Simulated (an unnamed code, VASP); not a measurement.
## TaN: VASP beside the unnamed code

Contents of INCAR:

```
PREC     = Accurate       # precision mode
ENCUT    = 520            # plane-wave cutoff, eV
EDIFF    = 1E-8           # SCF threshold, eV
ISMEAR   = -1             # smearing method
SIGMA    = 0.03           # smearing width, eV
LREAL    = False          # projectors in reciprocal space
LASPH    = True           # aspherical terms in the spheres
NELM     = 100            # most SCF steps
ALGO     = Normal         # electronic algorithm
ISIF     = 2              # what is computed and relaxed
LWAVE    = False          # write WAVECAR
LCHARG   = False          # write CHGCAR
GGA      = PE             # functional
LEFG     = True         
NBANDS   = 33             # bands
```

The input KPOINTS:

```
regular mesh
0
Gamma
  5 5 8
```

The input POSCAR:

```
TaN
1.0
    5.2193379999      0.0000000000      0.0000000000
   -2.6096690000      4.5200792989      0.0000000000
    0.0000000000      0.0000000000      2.9272588394
Ta N
3 3
Direct
    0.0000000000      0.0000000000      0.0000000000
    0.3333333333      0.6666666667      0.5000000000
    0.6666666667      0.3333333333      0.5000000000
    0.5000000000      0.0000000000      0.0000000000
    0.5000000000      0.5000000000      0.0000000000
    0.0000000000      0.5000000000      0.0000000000
```

Input for the unnamed code:

```yaml
crystal:
  lattice:
    - [5.2193379999, 0.0, 0.0]
    - [-2.609669, 4.5200792989, 0.0]
    - [0.0, 0.0, 2.9272588394]
  atoms:
    - { symbol: Ta, position: [0.0, 0.0, 0.0] }
    - { symbol: Ta, position: [0.3333333333, 0.6666666667, 0.5] }
    - { symbol: Ta, position: [0.6666666667, 0.3333333333, 0.5] }
    - { symbol: "N", position: [0.5, 0.0, 0.0] }
    - { symbol: "N", position: [0.5, 0.5, 0.0] }
    - { symbol: "N", position: [0.0, 0.5, 0.0] }
kpoints:
  mp_grid: { grid: [5, 5, 8] }
scf:
  occupations: { method: fermi_dirac, width: 0.03 }
hamiltonian:
  xc: pbe
  pseudopotentials: { kind: all_electron, datasets: crystal }
output:
  forces: true
  stress: true
  eigenvalues: true
  efg: { contact_densities: true }
```

Change from the starting cell: volume scaled by 1.02, crystal datasets.

Alike in both runs: task electric field gradients; functional PBE; k mesh 5 × 5 × 8; occupations fermi-dirac, width 0.03 eV; no spin polarisation.

```csv
,VASP,unnamed code
version,VASP 6.6.1,unnamed code
potentials or method,"VASP PAW PBE potentials, release 64 (Ta_pv, N), cutoff 520 eV","all-electron PAW with datasets made for the crystal, scalar-relativistic"
```

```tsv
	VASP	unnamed code	unnamed code less VASP
pressure (GPa)	4.6	3.9	-0.66
traceless stress, the component that is largest in VASP (GPa)	-0.70	-0.90	-0.199
size of Vzz on the site where it differs most (V/Å²)	341.3	462.4	+121.05
```

The unnamed code ran all-electron here, and VASP with PAW potentials.

Spin-orbit coupling is off throughout.

Time and hardware:

|  | VASP | unnamed code |
| --- | --- | --- |
| wall time | not given | 24 s |
| run on | 1 core | 2 threads |
| processor | Intel Xeon Platinum 8259CL (Skylake/Cascade Lake) | Arm Neoverse V2 |
| launch command | `mpirun -np 1 vasp_std > vasp.out` | `dft run input.yaml --threads 2 --pin off --max-ram 6144MiB --backend cpu --events-out ev --progress --plain --runs-dir out` |

Each time is that of a single run on a shared host, so it is rough. A run may also have computed things that aren't shown. The unnamed code was a development build. These times show the scale of the cost.
